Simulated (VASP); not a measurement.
# Sr2Br (Pmmn) in VASP: further runs

The runs below take Sr2Br through single point, with PBE.

Everything below comes from runs of VASP 6.6.1. Logs are shortened: lines on timing, memory, paths and dates and some standing lists are left out, and cuts for length are marked.

## (1) The cell of the first run

The structure is orthorhombic, space group Pmmn (No. 59). Conventional cell: a = 4.422 Å, b = 7.170 Å, c = 6.244 Å, α = 90.00°, β = 90.00°, γ = 90.00°. Sr (site symmetry m) has 3 Sr at 2.74 to 2.94 Å and 4 Br at 3.34 to 3.48 Å within 3.6 Å. Within 4.7 Å of Br (site symmetry mm2) lie 8 Sr at 3.34 to 3.48 Å and 6 Br at 4.42 to 4.61 Å.

## (2) Single point, PBE

The input, INCAR:

```
ALGO     = Normal         # electronic algorithm
EDIFF    = 1E-6           # SCF threshold, eV
ENCUT    = 520            # plane-wave cutoff, eV
GGA      = PE             # functional
ISIF     = 2              # what is computed and relaxed
ISMEAR   = 0              # smearing method
LASPH    = T              # aspherical terms in the spheres
LCHARG   = F              # write CHGCAR
LREAL    = F              # projectors in reciprocal space
LWAVE    = F              # write WAVECAR
NBANDS   = 36             # bands
NELM     = 60             # most SCF steps
PREC     = Accurate       # precision mode
SIGMA    = 0.1            # smearing width, eV
```

The input, KPOINTS:

```
k-points
0
Gamma
  4 4 4
```

The input, POSCAR:

```
Sr2Br
1.0
    4.4222074848      0.0000000000      0.0000000000
    0.0000000000      7.1696871787      0.0000000000
    0.0000000000      0.0000000000      6.2435704279
Sr Br
4 2
Direct
    0.0000000000      0.8090000000      0.3610000000
    0.0000000000      0.1910000000      0.3610000000
    0.5000000000      0.3090000000      0.6390000000
    0.5000000000      0.6910000000      0.6390000000
    0.0000000000      0.0000000000      0.8492000000
    0.5000000000      0.5000000000      0.1508000000
```

Potentials or basis: VASP PAW PBE potentials, release 64 (Sr_sv, Br).

On the command line:

```sh
> cat potpaw_PBE.64/Sr_sv/POTCAR potpaw_PBE.64/Br/POTCAR > POTCAR
> mpirun -np 1 vasp_std > vasp.out
```

OUTCAR:

```text
EDIFF = 1E-6
   ENCUT = 520
   GGA = PE
   ISIF = 2
   ISMEAR = 0
   LASPH = T
   LREAL = F
   NELM = 60
   PREC = Accurate

 ion  position               nearest neighbor table
   1  0.000  0.809  0.361-   2 2.74   4 2.94   4 2.94   5 3.34   6 3.39   6 3.39   5 3.48   2 4.43
                             3 4.56   3 4.56   3 4.56   3 4.56   4 5.09   4 5.09
   2  0.000  0.191  0.361-   1 2.74   3 2.94   3 2.94   5 3.34   6 3.39   6 3.39   5 3.48   1 4.43
                             4 4.56   4 4.56   4 4.56   4 4.56   3 5.09   3 5.09
   3  0.500  0.309  0.639-   4 2.74   2 2.94   2 2.94   6 3.34   5 3.39   5 3.39   6 3.48   4 4.43
                             1 4.56   1 4.56   1 4.56   1 4.56   2 5.09   2 5.09
   4  0.500  0.691  0.639-   3 2.74   1 2.94   1 2.94   6 3.34   5 3.39   5 3.39   6 3.48   3 4.43
                             2 4.56   2 4.56   2 4.56   2 4.56   1 5.09   1 5.09
   5  0.000  0.000  0.849-   1 3.34   2 3.34   3 3.39   4 3.39   3 3.39   4 3.39   1 3.48   2 3.48

   6  0.500  0.500  0.151-   3 3.34   4 3.34   1 3.39   2 3.39   1 3.39   2 3.39   3 3.48   4 3.48

  LATTYP: Found a simple orthorhombic cell.
 ALAT       =     4.4222074848
 B/A-ratio  =     1.4118673647
 C/A-ratio  =     1.6212914485

  Lattice vectors:

 A1 = (  -4.4222074848,   0.0000000000,   0.0000000000)
 A2 = (   0.0000000000,   0.0000000000,   6.2435704279)
 A3 = (   0.0000000000,   7.1696871787,   0.0000000000)

Analysis of symmetry for initial positions (statically):
=====================================================================
 Subroutine PRICEL returns:
 Original cell was already a primitive cell.

 Routine SETGRP: Setting up the symmetry group for a
 simple orthorhombic supercell.

 Subroutine GETGRP returns: Found  8 space group operations
 (whereof  4 operations were pure point group operations)
 out of a pool of  8 trial point group operations.

The static configuration has the point symmetry C_2v.
 The point group associated with its full space group is D_2h.

Analysis of symmetry for dynamics (positions and initial velocities):
=====================================================================
 Subroutine PRICEL returns:
 Original cell was already a primitive cell.

 Routine SETGRP: Setting up the symmetry group for a
 simple orthorhombic supercell.

 Subroutine GETGRP returns: Found  8 space group operations
 (whereof  4 operations were pure point group operations)
 out of a pool of  8 trial point group operations.

The dynamic configuration has the point symmetry C_2v.
 The point group associated with its full space group is D_2h.

 Subroutine INISYM returns: Found  8 space group operations
 (whereof  4 operations are pure point group operations),
 and found     1 'primitive' translations

----------------------------------------------------------------------------------------

                                     Primitive cell

  volume of cell :     197.9577

  direct lattice vectors                    reciprocal lattice vectors
     4.422207485  0.000000000  0.000000000     0.226131407  0.000000000  0.000000000
     0.000000000  7.169687179  0.000000000     0.000000000  0.139476099  0.000000000
     0.000000000  0.000000000  6.243570428     0.000000000  0.000000000  0.160164767

  length of vectors
     4.422207485  7.169687179  6.243570428     0.226131407  0.139476099  0.160164767

  position of ions in fractional coordinates (direct lattice)
     0.000000000  0.809000000  0.361000000
     0.000000000  0.191000000  0.361000000
     0.500000000  0.309000000  0.639000000
     0.500000000  0.691000000  0.639000000
     0.000000000  0.000000000  0.849200000
     0.500000000  0.500000000  0.150800000

  ion indices of the primitive-cell ions
   primitive index   ion index
                 1           1
                 2           2
                 3           3
                 4           4
                 5           5
                 6           6

----------------------------------------------------------------------------------------

 KPOINTS: k-points

Automatic generation of k-mesh.
 Grid dimensions read from file:
 generate k-points for:    4    4    4

 Generating k-lattice:

  Cartesian coordinates                     Fractional coordinates (reciprocal lattice)
     0.056532852  0.000000000  0.000000000     0.250000000  0.000000000  0.000000000
     0.000000000  0.034869025  0.000000000     0.000000000  0.250000000  0.000000000
     0.000000000  0.000000000  0.040041192     0.000000000  0.000000000  0.250000000

  Length of vectors
     0.056532852  0.034869025  0.040041192

  Shift w.r.t. Gamma in fractional coordinates (k-lattice)
     0.000000000  0.000000000  0.000000000

 Subroutine IBZKPT returns following result:
 ===========================================

 Found     27 irreducible k-points:

 Following reciprocal coordinates:
            Coordinates               Weight
  0.000000  0.000000  0.000000      1.000000
  0.250000  0.000000  0.000000      2.000000
  0.500000  0.000000  0.000000      1.000000
  0.000000  0.250000  0.000000      2.000000
  0.250000  0.250000  0.000000      4.000000
  0.500000  0.250000  0.000000      2.000000
[... 16 lines left out ...]
  0.250000  0.250000  0.500000      4.000000
  0.500000  0.250000  0.500000      2.000000
 [... further k-points ...]
   k-points           NKPTS =     27   k-points in BZ     NKDIM =     27   number of bands    NBANDS=     36
   number of dos      NEDOS =    301   number of ions     NIONS =      6
   total plane-waves  NPLWV =  93312
   dimension x,y,z NGX =    36 NGY =   54 NGZ =   48
   dimension x,y,z NGXF=    72 NGYF=  108 NGZF=   96
   ions per type =               4   2
   NGX,Y,Z   is equivalent  to a cutoff of  13.53, 12.52, 12.78 a.u.
   NGXF,Y,Z  is equivalent  to a cutoff of  27.07, 25.04, 25.56 a.u.
 SYSTEM =  unknown system
   PREC   = accura    normal or accurate (medium, high low for compatibility)
   ISTART =      0    job   : 0-new  1-cont  2-samecut
   ICHARG =      2    charge: 1-file 2-atom 10-const
   ISPIN  =      1    spin polarized calculation?
   LNONCOLLINEAR =      F non collinear calculations
   LSORBIT =      F    spin-orbit coupling
   LASPH  =      T    aspherical Exc in radial PAW
   ENCUT  =  520.0 eV  38.22 Ry    6.18 a.u.   8.22 13.33 11.61*2*pi/ulx,y,z
   NELM   =     60;   NELMIN=  2; NELMDL= -5     # of ELM steps
   EDIFF  = 0.1E-05   stopping-criterion for ELM
   LREAL  =      F    real-space projection
   EDIFFG = 0.1E-04   stopping-criterion for IOM
   NSW    =      0    number of steps for IOM
   IBRION =     -1    ionic relax: 0-MD 1-quasi-New 2-CG
   NFREE  =      0    steps in history (QN), initial steepest desc. (CG)
   ISIF   =      2    stress and relaxation
   ISYM   =      2    0-nonsym 1-usesym 2-fastsym
   POTIM  = 0.5000    time-step for ionic-motion
   TEBEG  =    0.0;   TEEND  =   0.0 temperature during run
   PSTRESS=    0.0 pullay stress
   NELECT =      54.0000    total number of electrons
   NUPDOWN=      -1.0000    fix difference up-down
   EMIN   =  10.00;   EMAX   =-10.00  energy-range for DOS
   EFERMI =   0.00;   METHOD = LEGACY
   ISMEAR =     0;   SIGMA  =   0.10  broadening in eV -4-tet -1-fermi 0-gaus
   EFERMI_NEDOS =   21; number of points for ismear=-14 and -15
   IALGO  =     38    algorithm
   IMIX   =      4    mixing-type and parameters
     AMIX     =   0.40;   BMIX     =  1.00
     AMIX_MAG =   1.60;   BMIX_MAG =  1.00
  volume/ion in A,a.u.               =      32.99       222.65
  Fermi-wavevector in a.u.,A,eV,Ry     =   1.061733  2.006384 15.337533  1.127277
  Thomas-Fermi vector in A             =   2.197159
   LORBIT       =      0    0 simple, 1 ext, 2 COOP (PROOUT), +10 PAW based schemes
   GGA     = PE    functional components
   LHFCALC =     F    Hartree Fock is set to
   AEXX    =    0.0000 exact exchange contribution
   IVDW    =     0    specifies the selected vdW correction
   LEPSILON=     F    determine dielectric tensor
   LRPA    =     F    only Hartree local field effects (RPA)
 non-spin polarized calculation
 Gauss-broadening in eV      SIGMA  =   0.10
  energy-cutoff  :      520.00
  volume of cell :      197.96
 maximum number of plane-waves:      5360
 NGX is ok and might be reduce to    36

 number of electron      53.9999996 magnetization

 Free energy of the ion-electron system (eV)
  ---------------------------------------------------
  ext. energy  EPLUGINS =         0.00000000
  ---------------------------------------------------
  free energy    TOTEN  =        -9.01044025 eV

  energy without entropy =       -8.98023214  energy(sigma->0) =       -8.99533619

 E-fermi :   4.2163     XC(G=0):  -8.6333

 val. band max:        4.2140088887   @ k =   0.2500   0.2500   0.5000
 cond. band min:       4.2167708480   @ k =   0.2500   0.5000   0.5000
 fundamental gap:      0.0027619593
 Fermi energy:         4.2163405308

 k-point     1 :       0.0000    0.0000    0.0000
  band No.  band energies     occupation
      1     -33.2816      2.00000
      2     -32.9558      2.00000
      3     -32.9408      2.00000
      4     -32.6021      2.00000
      5     -16.1837      2.00000
      6     -16.0838      2.00000
[... 28 lines left out ...]
     35       5.6233      0.00000
     36       5.8272      0.00000

 k-point     2 :       0.2500    0.0000    0.0000
  band No.  band energies     occupation
      1     -33.2312      2.00000
      2     -32.9901      2.00000
      3     -32.9038      2.00000
      4     -32.6537      2.00000
      5     -16.1662      2.00000
      6     -16.1193      2.00000
[... 28 lines left out ...]
     35       6.1751      0.00000
     36       6.6892      0.00000

 k-point     3 :       0.5000    0.0000    0.0000
  band No.  band energies     occupation
      1     -33.1101      2.00000
      2     -33.1101      2.00000
      3     -32.7785      2.00000
      4     -32.7785      2.00000
      5     -16.1694      2.00000
      6     -16.1694      2.00000
[... 28 lines left out ...]
     35       6.8237      0.00000
     36       6.8754      0.00000

 k-point     4 :       0.0000    0.2500    0.0000
  band No.  band energies     occupation
      1     -33.2563      2.00000
      2     -33.0766      2.00000
      3     -32.8182      2.00000
      4     -32.6294      2.00000
      5     -16.1366      2.00000
      6     -16.0626      2.00000
[... 28 lines left out ...]
     35       5.6847      0.00000
     36       5.7758      0.00000

 k-point     5 :       0.2500    0.2500    0.0000
  band No.  band energies     occupation
      1     -33.2100      2.00000
      2     -33.0627      2.00000
      3     -32.8300      2.00000
      4     -32.6763      2.00000
      5     -16.1279      2.00000
      6     -16.0923      2.00000
[... 655 lines left out ...]
 k-point    22 :       0.0000    0.2500    0.5000
  band No.  band energies     occupation
      1     -33.2559      2.00000
      2     -33.0764      2.00000
      3     -32.8184      2.00000
      4     -32.6297      2.00000
      5     -16.1264      2.00000
      6     -16.0736      2.00000
[... 28 lines left out ...]
     35       5.7481      0.00000
     36       5.8325      0.00000

 k-point    23 :       0.2500    0.2500    0.5000
  band No.  band energies     occupation
      1     -33.2097      2.00000
      2     -33.0627      2.00000
      3     -32.8300      2.00000
      4     -32.6765      2.00000
      5     -16.1181      2.00000
      6     -16.1039      2.00000
[... 28 lines left out ...]
     35       5.9618      0.00000
     36       6.0970      0.00000

 k-point    24 :       0.5000    0.2500    0.5000
  band No.  band energies     occupation
      1     -33.1094      2.00000
      2     -33.1094      2.00000
      3     -32.7793      2.00000
      4     -32.7793      2.00000
      5     -16.1414      2.00000
      6     -16.1414      2.00000
[... 28 lines left out ...]
     35       6.1679      0.00000
     36       6.1695      0.00000

 [... further k-points ...]

------------------------ aborting loop because EDIFF is reached ----------------------------------------

  FORCE on cell =-STRESS in cart. coord.  units (eV):
  Direction    XX          YY          ZZ          XY          YZ          ZX
  --------------------------------------------------------------------------------------
  -------------------------------------------------------------------------------------
  Total        5.1132828     10.5227998      4.1861970      0.0000000      0.0000000      0.0000000
  in kB       41.3845326     85.1666474     33.8811320      0.0000000      0.0000000      0.0000000
  external PRESSURE =      53.4774373 kB  Pullay stress =       0.0000000 kB

 VOLUME and BASIS-vectors are now :
 -----------------------------------------------------------------------------
  energy-cutoff  :      520.00
  volume of cell :      197.96
      direct lattice vectors                 reciprocal lattice vectors
     4.422207485  0.000000000  0.000000000     0.226131407  0.000000000  0.000000000
     0.000000000  7.169687179  0.000000000     0.000000000  0.139476099  0.000000000
     0.000000000  0.000000000  6.243570428     0.000000000  0.000000000  0.160164767

 POSITION                                       TOTAL-FORCE (eV/Angst)
 -----------------------------------------------------------------------------------
      0.00000      5.80028      2.25393        -0.000000     -1.591799     -1.691328
      0.00000      1.36941      2.25393        -0.000000      1.591799     -1.691328
      2.21110      2.21543      3.98964         0.000000     -1.591799      1.691328
      2.21110      4.95425      3.98964         0.000000      1.591799      1.691328
      0.00000      0.00000      5.30204        -0.000000     -0.000000     -0.148827
      2.21110      3.58484      0.94153        -0.000000     -0.000000      0.148827
 -----------------------------------------------------------------------------------
    total drift:                                0.000000      0.000000     -0.000000

  FREE ENERGIE OF THE ION-ELECTRON SYSTEM (eV)
  ---------------------------------------------------
  free  energy   TOTEN  =        -9.0104402466 eV

  energy  without entropy=       -8.9802321391  energy(sigma->0) =       -8.99533619
```

Wall time 5.7 min (1 thread of Intel Xeon 8259CL, shared host); peak memory 0.39 GiB.

What came out:

| Quantity | Value |
| --- | --- |
| Free energy | -9.0104 eV |
| Pressure | 5.3 GPa |
| Largest force | 2.323 eV/Å |
| Band gap on the k mesh | zero (bands 27 and 28 overlap by 1.02 eV) |

Forces in eV/Å, atoms in the order of the input:
```
Sr   0.000 -1.592 -1.691
Sr   0.000  1.592 -1.691
Sr   0.000 -1.592  1.691
Sr   0.000  1.592  1.691
Br   0.000  0.000 -0.149
Br   0.000  0.000  0.149
```

Caveat: the stress differs along the axes, from 3 to 9 GPa; forces of over 1 eV/Å act on the atoms, so gaps and moduli don't describe the material at rest.

[end of part 1 of 2]
